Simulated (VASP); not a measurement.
Input of a VASP 6.6.1 run:

INCAR

```
PREC = Accurate ; ENCUT = 500
EDIFF = 1E-6 ; ISMEAR = 0
SIGMA = 0.2 ; LREAL = False
LASPH = True ; NELM = 120
ALGO = Normal ; ISIF = 2
LWAVE = False ; LCHARG = False
GGA = PE ; NBANDS = 10
GGA_COMPAT = False
```

File KPOINTS:

```
Automatic mesh
0
Gamma
  6 6 9
```

POSCAR

```
SiB
1.0
    3.0529180054      0.0000000000      0.0000000000
    0.0000000000      3.0529180054      0.0000000000
    0.0000000000      0.0000000000      2.3447822771
Si B
1 1
Direct
    0.5000000000      0.5000000000      0.5000000000
    0.0000000000      0.0000000000      0.5000000000
```

Potentials or basis: VASP PAW PBE potentials, release 64 (Si, B).

Command:

```sh
$ cat potpaw_PBE.64/Si/POTCAR potpaw_PBE.64/B/POTCAR > POTCAR
$ mpirun -np 1 vasp_std > vasp.out
```

**Question.** Predict the pressure.

**Answer.** 0.0 GPa.

**Question.** Estimate the band gap on the k mesh.

**Answer.** Zero (an odd number of electrons rules out a gap without spin polarisation).

Stress tensor (GPa, compression positive):
```
-0.32  0.00  0.00
 0.00 -0.32  0.00
 0.00  0.00  0.54
```

Caveat: an odd number of electrons without spin polarisation forces a metal; a magnetic or distorted state may lie lower.

The PBE single point behind this (2 atoms in its input) took 10 s of wall time on one MPI rank of Intel Xeon 8259CL. The host was shared with other jobs.
